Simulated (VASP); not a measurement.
Write the native input for VASP 6.6.1 that does the following.

```yaml
Task: single point
Functional: r2SCAN
Potentials_or_basis: VASP PAW PBE potentials, release 64 (Li_sv, Bi_d, Se)
Cutoff: 830 eV
k_mesh: 2 × 2 × 2
Occupations: gaussian, width 0.01 eV
Spin: no spin polarisation
Dipole_correction: no
Further_INCAR_settings: ALGO = Normal; EDIFF = 1e-06; NBANDS = 23
```

The system is LiBiSe2.

```
CELL_PARAMETERS angstrom
2.05991 1.18929 6.61340
-2.05991 1.18929 6.61340
0.00000 -2.37858 6.61340
ATOMIC_POSITIONS crystal
Li 0.00000 0.00000 0.00000
Bi 0.50000 0.50000 0.50000
Se 0.25433 0.25433 0.25433
Se 0.74567 0.74567 0.74567
```

One way to write it, as run:

POSCAR

```
LiBiSe2
1.0
    2.0599089233      1.1892889714      6.6134011388
   -2.0599089233      1.1892889714      6.6134011388
    0.0000000000     -2.3785779428      6.6134011388
Li Bi Se
1 1 2
Direct
    1.0000000000      0.0000000000      0.0000000000
    0.5000000000      0.5000000000      0.5000000000
    0.2543314319      0.2543314319      0.2543314319
    0.7456685681      0.7456685681      0.7456685681
```

INCAR.step1

```
SYSTEM = LiBiSe2
PREC = Accurate ; ENCUT = 830
ISMEAR = 0 ; SIGMA = 0.01
LREAL = .False. ; LASPH = .True.
NELM = 120 ; NBANDS = 23
GGA = PE ; ALGO = Normal
EDIFF = 1E-5 ; LWAVE = .True.
LCHARG = .False. ; GGA_COMPAT = .False.
```

INCAR.step2

```
SYSTEM = LiBiSe2
PREC = Accurate ; ENCUT = 830
EDIFF = 1E-6 ; ISMEAR = 0
SIGMA = 0.01 ; LREAL = .False.
LASPH = .True. ; NELM = 120
ALGO = Normal ; ISIF = 2
LWAVE = .False. ; LCHARG = .True.
METAGGA = R2SCAN ; LMIXTAU = .True.
LELF = .True. ; LVHAR = .True.
NBANDS = 23 ; ISTART = 1
GGA_COMPAT = .False.
```

KPOINTS

```
regular mesh
0
Gamma
  2 2 2
  0 0 0
```

Potentials or basis: VASP PAW PBE potentials, release 64 (Li_sv, Bi_d, Se).

Launch:

```bash
$ cat potpaw_PBE.64/Li_sv/POTCAR potpaw_PBE.64/Bi_d/POTCAR potpaw_PBE.64/Se/POTCAR > POTCAR
$ cp INCAR.step1 INCAR
$ mpirun -np 1 vasp_std > vasp.out
$ cp INCAR.step2 INCAR
$ mpirun -np 1 vasp_std > vasp.out
```

Results of the run:

The pressure is 1.7 GPa and the largest force is 0.631 eV/Å. The band gap on the k mesh is 1.32 eV.

Caveat: the k points lie up to 0.89 Å⁻¹ apart, too coarse for converged energies, forces and pressures; the PAW data sets were made with another functional, which shifts forces and pressure a little; spin-orbit coupling is left out, which moves the levels of the heavy elements.

Run time: 8 min on 1 thread of Intel(R) Xeon(R) Processor (Emerald Rapids), on a shared host, peak memory 0.79 GiB.
